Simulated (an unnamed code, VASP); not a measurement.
# One calculation of Hf2ZrS6, two programs

```
CELL_PARAMETERS angstrom
6.34784 0.00000 0.00000
-3.17392 5.49739 0.00000
0.00000 0.00000 6.53874
ATOMIC_POSITIONS crystal
Zr 0.00000 0.00000 0.00000
Hf 0.33333 0.66667 0.00000
Hf 0.66667 0.33333 0.00000
S 0.66431 0.00000 0.77903
S 0.33569 0.33569 0.77903
S 0.00000 0.66431 0.77903
S 0.33569 0.00000 0.22097
S 0.00000 0.33569 0.22097
S 0.66431 0.66431 0.22097
```

Alike in both runs: functional PBE; k mesh 3 × 3 × 4; occupations gaussian, width 0.1 eV; no spin polarisation.

The unnamed code relaxed the structure, and its values are those at the end. VASP's run is a single point on that final structure, the one shown.

|  | VASP | unnamed code |
| --- | --- | --- |
| version | VASP 6.6.1 | unnamed code |
| potentials or method | VASP PAW PBE potentials, release 64 (Zr_sv, Hf_pv, S) | scalar-relativistic, plane waves, PAW |
| plane-wave cutoff (eV) | 520 | 420 |
| valence electrons in the cell | 68 | 100 |

|  | VASP | unnamed code | unnamed code less VASP |
| --- | --- | --- | --- |
| gap on the k mesh at the Fermi level (eV) | 1.33 | 1.32 | -0.009 |
| least direct gap on the mesh (eV) | 1.89 | 1.88 | -0.008 |
| pressure (GPa) | -0.3 | 0.1 | +0.35 |
| rms of the force components (eV/Å) | 0.022 | 0.004 | -0.0180 |

The functional is the same, so the differences come from potentials, cutoffs and numerics. VASP's potentials hold 68 valence electrons a cell and the unnamed code's 100, so a difference there can come from the potentials and not from the codes.

Spin-orbit coupling is off throughout.

Time and hardware:

- unnamed code: 60 s of wall time on 1 thread of an Arm Neoverse V2, started by `dft run input.yaml --threads 1 --pin off --max-ram 2560MiB --backend cpu --events-out ev --progress --plain --runs-dir out`.

Each run was timed once on a shared host, so it is rough. The unnamed code's time covers its whole relaxation, of 7 steps. The unnamed code was a development build.
